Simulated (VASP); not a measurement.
# Al9N in VASP: a series of runs

Runs on Al9N. Level: PBEsol. Tasks: single point.

Everything below comes from runs of VASP 6.6.1. Logs are shortened: lines on timing, memory, paths and dates and some standing lists are left out, and cuts for length are marked.

## (1) The cell of the first run

The cell holds a slab with vacuum, 10 atoms: a = 2.836 Å, b = 2.836 Å, c = 34.138 Å, α = 90.00°, β = 90.00°, γ = 120.00°.

## (2) Single point, PBEsol

File INCAR:

```
SYSTEM = Al9N
PREC     = Accurate       ! precision mode
ENCUT    = 520            ! plane-wave cutoff, eV
EDIFF    = 1E-6           ! SCF threshold, eV
ISMEAR   = 0              ! smearing method
SIGMA    = 0.1            ! smearing width, eV
LREAL    = .False.        ! projectors in reciprocal space
LASPH    = .True.         ! aspherical terms in the spheres
NELM     = 100            ! most SCF steps
ALGO     = Normal         ! electronic algorithm
ISIF     = 2              ! what is computed and relaxed
LWAVE    = .False.        ! write WAVECAR
LCHARG   = .False.        ! write CHGCAR
LDIPOL   = .True.       
IDIPOL   = 3            
DIPOL    = 0.5 0.5 0.423
GGA      = PS             ! functional
NBANDS   = 27             ! bands
```

File KPOINTS:

```
regular mesh
0
Gamma
  12 12 1
  0 0 0
```

File POSCAR:

```
Al9N
1.0
    2.8360890834      0.0000000000      0.0000000000
   -1.4180445417      2.4561251936      0.0000000000
    0.0000000000      0.0000000000     34.1378324787
Al N
9 1
Direct
    0.3333333333      0.6666666667      0.1171720554
    0.0000000000      0.0000000000      0.1854391565
    0.6666666667      0.3333333333      0.2537062577
    0.0000000000      0.0000000000      0.3219733588
    0.3333333333      0.6666666667      0.3896661213
    0.0000000000      0.0000000000      0.4573304602
    0.6666666667      0.3333333333      0.5260691494
    0.0000000000      0.0000000000      0.5941774940
    0.3333333333      0.6666666667      0.6631303406
    0.3333333333      0.6666666667      0.7166734626
```

Potentials or basis: VASP PAW PBE potentials, release 64 (Al, N).

The run is started by

```sh
> cat potpaw_PBE.64/Al/POTCAR potpaw_PBE.64/N/POTCAR > POTCAR
> mpirun -np 1 vasp_std > vasp.out
```

OUTCAR:

```text
SYSTEM = Al9N
   PREC = Accurate
   ENCUT = 520
   EDIFF = 1E-6
   ISMEAR = 0
   LREAL = .False.
   LASPH = .True.
   NELM = 100
   ISIF = 2
   GGA = PS

 ion  position               nearest neighbor table
   1  0.333  0.667  0.117-   2 2.85   2 2.85   2 2.85
   2  0.000  0.000  0.185-   1 2.85   1 2.85   1 2.85   3 2.85   3 2.85   3 2.85
   3  0.667  0.333  0.254-   4 2.85   4 2.85   4 2.85   2 2.85   2 2.85   2 2.85
   4  0.000  0.000  0.322-   5 2.83   5 2.83   5 2.83   3 2.85   3 2.85   3 2.85
   5  0.333  0.667  0.390-   6 2.83   6 2.83   6 2.83   4 2.83   4 2.83   4 2.83
   6  0.000  0.000  0.457-   5 2.83   5 2.83   5 2.83   7 2.86   7 2.86   7 2.86
   7  0.667  0.333  0.526-   8 2.84   8 2.84   8 2.84   6 2.86   6 2.86   6 2.86
   8  0.000  0.000  0.594-   7 2.84   7 2.84   7 2.84   9 2.87   9 2.87   9 2.87
   9  0.333  0.667  0.663-  10 1.83   8 2.87   8 2.87   8 2.87
  10  0.333  0.667  0.717-   9 1.83

  LATTYP: Found a hexagonal cell.
 ALAT       =     2.8360890834
 C/A-ratio  =    12.0369394172

  Lattice vectors:

 A1 = (   2.8360890834,   0.0000000000,   0.0000000000)
 A2 = (  -1.4180445417,   2.4561251936,   0.0000000000)
 A3 = (   0.0000000000,   0.0000000000,  34.1378324787)

Analysis of symmetry for initial positions (statically):
=====================================================================
 Subroutine PRICEL returns:
 Original cell was already a primitive cell.

 Routine SETGRP: Setting up the symmetry group for a
 hexagonal supercell.

 Subroutine GETGRP returns: Found  6 space group operations
 (whereof  6 operations were pure point group operations)
 out of a pool of 24 trial point group operations.

The static configuration has the point symmetry C_3v.

Analysis of symmetry for dynamics (positions and initial velocities):
=====================================================================
 Subroutine PRICEL returns:
 Original cell was already a primitive cell.

 Routine SETGRP: Setting up the symmetry group for a
 hexagonal supercell.

 Subroutine GETGRP returns: Found  6 space group operations
 (whereof  6 operations were pure point group operations)
 out of a pool of 24 trial point group operations.

The dynamic configuration has the point symmetry C_3v.

 Subroutine INISYM returns: Found  6 space group operations
 (whereof  6 operations are pure point group operations),
 and found     1 'primitive' translations

----------------------------------------------------------------------------------------

                                     Primitive cell

  volume of cell :     237.7970

  direct lattice vectors                    reciprocal lattice vectors
     2.836089083  0.000000000  0.000000000     0.352598233  0.203572685  0.000000000
    -1.418044542  2.456125194  0.000000000     0.000000000  0.407145370  0.000000000
     0.000000000  0.000000000 34.137832479     0.000000000  0.000000000  0.029293014

  length of vectors
     2.836089083  2.836089083 34.137832479     0.407145370  0.407145370  0.029293014

  position of ions in fractional coordinates (direct lattice)
     0.333333333  0.666666667  0.117172055
     0.000000000  0.000000000  0.185439157
     0.666666667  0.333333333  0.253706258
     0.000000000  0.000000000  0.321973359
     0.333333333  0.666666667  0.389666121
     0.000000000  0.000000000  0.457330460
     0.666666667  0.333333333  0.526069149
     0.000000000  0.000000000  0.594177494
     0.333333333  0.666666667  0.663130341
     0.333333333  0.666666667  0.716673463

  ion indices of the primitive-cell ions
   primitive index   ion index
                 1           1
                 2           2
                 3           3
                 4           4
                 5           5
                 6           6
                 7           7
                 8           8
                 9           9
                10          10

----------------------------------------------------------------------------------------

 KPOINTS: regular mesh

Automatic generation of k-mesh.
 Grid dimensions read from file:
 generate k-points for:   12   12    1

 Generating k-lattice:

  Cartesian coordinates                     Fractional coordinates (reciprocal lattice)
     0.029383186  0.016964390  0.000000000     0.083333333  0.000000000  0.000000000
     0.000000000  0.033928781  0.000000000     0.000000000  0.083333333  0.000000000
     0.000000000  0.000000000  0.029293014     0.000000000  0.000000000  1.000000000

  Length of vectors
     0.033928781  0.033928781  0.029293014

  Shift w.r.t. Gamma in fractional coordinates (k-lattice)
     0.000000000  0.000000000  0.000000000

 Subroutine IBZKPT returns following result:
 ===========================================

 Found     19 irreducible k-points:

 Following reciprocal coordinates:
            Coordinates               Weight
  0.000000  0.000000  0.000000      1.000000
  0.083333  0.000000  0.000000      6.000000
  0.166667 -0.000000  0.000000      6.000000
  0.250000 -0.000000  0.000000      6.000000
  0.333333 -0.000000  0.000000      6.000000
  0.416667  0.000000  0.000000      6.000000
[... 11 lines left out ...]
  0.333333  0.250000  0.000000     12.000000
  0.333333  0.333333  0.000000      2.000000
   k-points           NKPTS =     19   k-points in BZ     NKDIM =     19   number of bands    NBANDS=     27
   number of dos      NEDOS =    301   number of ions     NIONS =     10
   total plane-waves  NPLWV = 147456
   dimension x,y,z NGX =    24 NGY =   24 NGZ =  256
   dimension x,y,z NGXF=    48 NGYF=   48 NGZF=  512
   ions per type =               9   1
   NGX,Y,Z   is equivalent  to a cutoff of  14.07, 14.07, 12.47 a.u.
   NGXF,Y,Z  is equivalent  to a cutoff of  28.14, 28.14, 24.93 a.u.
 SYSTEM =  Al9N
   PREC   = accura    normal or accurate (medium, high low for compatibility)
   ISTART =      0    job   : 0-new  1-cont  2-samecut
   ICHARG =      2    charge: 1-file 2-atom 10-const
   ISPIN  =      1    spin polarized calculation?
   LNONCOLLINEAR =      F non collinear calculations
   LSORBIT =      F    spin-orbit coupling
   LASPH  =      T    aspherical Exc in radial PAW
   ENCUT  =  520.0 eV  38.22 Ry    6.18 a.u.   5.27  5.27 63.47*2*pi/ulx,y,z
   NELM   =    100;   NELMIN=  2; NELMDL= -5     # of ELM steps
   EDIFF  = 0.1E-05   stopping-criterion for ELM
   LREAL  =      F    real-space projection
   EDIFFG = 0.1E-04   stopping-criterion for IOM
   NSW    =      0    number of steps for IOM
   IBRION =     -1    ionic relax: 0-MD 1-quasi-New 2-CG
   NFREE  =      0    steps in history (QN), initial steepest desc. (CG)
   ISIF   =      2    stress and relaxation
   ISYM   =      2    0-nonsym 1-usesym 2-fastsym
   POTIM  = 0.5000    time-step for ionic-motion
   TEBEG  =    0.0;   TEEND  =   0.0 temperature during run
   PSTRESS=    0.0 pullay stress
   NELECT =      32.0000    total number of electrons
   NUPDOWN=      -1.0000    fix difference up-down
   EMIN   =  10.00;   EMAX   =-10.00  energy-range for DOS
   EFERMI =   0.00;   METHOD = LEGACY
   ISMEAR =     0;   SIGMA  =   0.10  broadening in eV -4-tet -1-fermi 0-gaus
   EFERMI_NEDOS =   21; number of points for ismear=-14 and -15
   IALGO  =     38    algorithm
   IMIX   =      4    mixing-type and parameters
     AMIX     =   0.40;   BMIX     =  1.00
     AMIX_MAG =   1.60;   BMIX_MAG =  1.00
  volume/ion in A,a.u.               =      23.78       160.47
  Fermi-wavevector in a.u.,A,eV,Ry     =   0.838924  1.585337  9.575696  0.703794
  Thomas-Fermi vector in A             =   1.953059
   LORBIT       =      0    0 simple, 1 ext, 2 COOP (PROOUT), +10 PAW based schemes
   GGA     = PS    functional components
   LHFCALC =     F    Hartree Fock is set to
   AEXX    =    0.0000 exact exchange contribution
   IVDW    =     0    specifies the selected vdW correction
   LEPSILON=     F    determine dielectric tensor
   LRPA    =     F    only Hartree local field effects (RPA)
 non-spin polarized calculation
 Gauss-broadening in eV      SIGMA  =   0.10
  energy-cutoff  :      520.00
  volume of cell :      237.80
 maximum number of plane-waves:      6440
 NGX is ok and might be reduce to    24

 number of electron      31.9999999 magnetization

 dipolmoment           0.000000      0.000000      0.172249 electrons x Angstroem

 Free energy of the ion-electron system (eV)
  ---------------------------------------------------
  ext. energy  EPLUGINS =         0.00000000
  ---------------------------------------------------
  free energy    TOTEN  =       -40.99188528 eV

  energy without entropy =      -40.96600663  energy(sigma->0) =      -40.97894595

 E-fermi :   2.7832     XC(G=0):  -7.2393

 val. band max:        2.7742549155   @ k =   0.2500   0.1667   0.0000
 cond. band min:       2.8106108144   @ k =   0.3333   0.0833   0.0000
 fundamental gap:      0.0363558989
 Fermi energy:         2.7832123145

 k-point     1 :       0.0000    0.0000    0.0000
  band No.  band energies     occupation
      1     -11.0771      2.00000
      2      -8.3883      2.00000
      3      -8.1067      2.00000
      4      -7.7135      2.00000
      5      -7.1415      2.00000
      6      -6.4209      2.00000
[... 19 lines left out ...]
     26      13.7055      0.00000
     27      13.7055      0.00000

 k-point     2 :       0.0833    0.0000    0.0000
  band No.  band energies     occupation
      1     -10.9885      2.00000
      2      -8.2183      2.00000
      3      -7.9372      2.00000
      4      -7.5448      2.00000
      5      -6.9739      2.00000
      6      -6.2546      2.00000
[... 502 lines left out ...]
 k-point    19 :       0.3333    0.3333    0.0000
  band No.  band energies     occupation
      1      -9.2198      2.00000
      2      -0.5601      2.00000
      3      -0.4341      2.00000
      4      -0.4311      2.00000
      5      -0.3138      2.00000
      6      -0.2117      2.00000
[... 19 lines left out ...]
     26       4.3575      0.00000
     27       4.5899      0.00000

------------------------ aborting loop because EDIFF is reached ----------------------------------------

 vacuum level on the upper side and lower side of the slab       (xc-potential included)         2.195        -2.210

  FORCE on cell =-STRESS in cart. coord.  units (eV):
  Direction    XX          YY          ZZ          XY          YZ          ZX
  --------------------------------------------------------------------------------------
  -------------------------------------------------------------------------------------
  Total       -1.6273109     -1.6273109     -0.7439511      0.0000000     -0.0000000      0.0000000
  in kB      -10.9641458    -10.9641458     -5.0124341      0.0000000     -0.0000000      0.0000000
  external PRESSURE =      -8.9802419 kB  Pullay stress =       0.0000000 kB

 VOLUME and BASIS-vectors are now :
 -----------------------------------------------------------------------------
  energy-cutoff  :      520.00
  volume of cell :      237.80
      direct lattice vectors                 reciprocal lattice vectors
     2.836089083  0.000000000  0.000000000     0.352598233  0.203572685  0.000000000
    -1.418044542  2.456125194  0.000000000     0.000000000  0.407145370  0.000000000
     0.000000000  0.000000000 34.137832479     0.000000000  0.000000000  0.029293014

 POSITION                                       TOTAL-FORCE (eV/Angst)
 -----------------------------------------------------------------------------------
     -0.00000      1.63742      4.00000         0.000000     -0.000000     -0.022141
      0.00000      0.00000      6.33049         0.000000     -0.000000      0.094912
      1.41804      0.81871      8.66098         0.000000     -0.000000     -0.056270
      0.00000      0.00000     10.99147         0.000000     -0.000000     -0.015483
     -0.00000      1.63742     13.30236         0.000000     -0.000000     -0.027676
      0.00000      0.00000     15.61227         0.000000     -0.000000      0.047996
      1.41804      0.81871     17.95886        -0.000000     -0.000000     -0.000661
      0.00000      0.00000     20.28393         0.000000     -0.000000      0.238764
     -0.00000      1.63742     22.63783        -0.000000     -0.000000     -0.300272
     -0.00000      1.63742     24.46568        -0.000000      0.000000      0.040833
 -----------------------------------------------------------------------------------
    total drift:                                0.000000     -0.000000     -0.000231

  FREE ENERGIE OF THE ION-ELECTRON SYSTEM (eV)
  ---------------------------------------------------
  free  energy   TOTEN  =       -40.9918852821 eV

  energy  without entropy=      -40.9660066254  energy(sigma->0) =      -40.97894595

 vacuum level on the upper side and lower side of the slab        11.334         6.862
```

Wall time 8.3 min (1 thread of Intel Xeon Platinum 8259CL at 2.50GHz (Skylake/Cascade Lake), shared host); peak memory 0.42 GiB.

What came out:

```
Free energy            : -40.9919 eV
Largest force          : 0.300 eV/Å
Band gap on the k mesh : zero (bands 16 and 17 overlap by 2.58 eV)
```

Forces in eV/Å, atoms in the order of the input:
```
Al   0.000  0.000 -0.022
Al   0.000  0.000  0.095
Al   0.000  0.000 -0.056
Al   0.000  0.000 -0.015
Al   0.000  0.000 -0.028
Al   0.000  0.000  0.048
Al   0.000  0.000 -0.001
Al   0.000  0.000  0.239
Al   0.000  0.000 -0.300
N    0.000  0.000  0.041
```

Caveat: the PAW data sets were made with another functional, which shifts forces and pressure a little.

[end of part 1 of 2]

The gap in the log of VASP goes by the Fermi energy; the results here count the filled bands.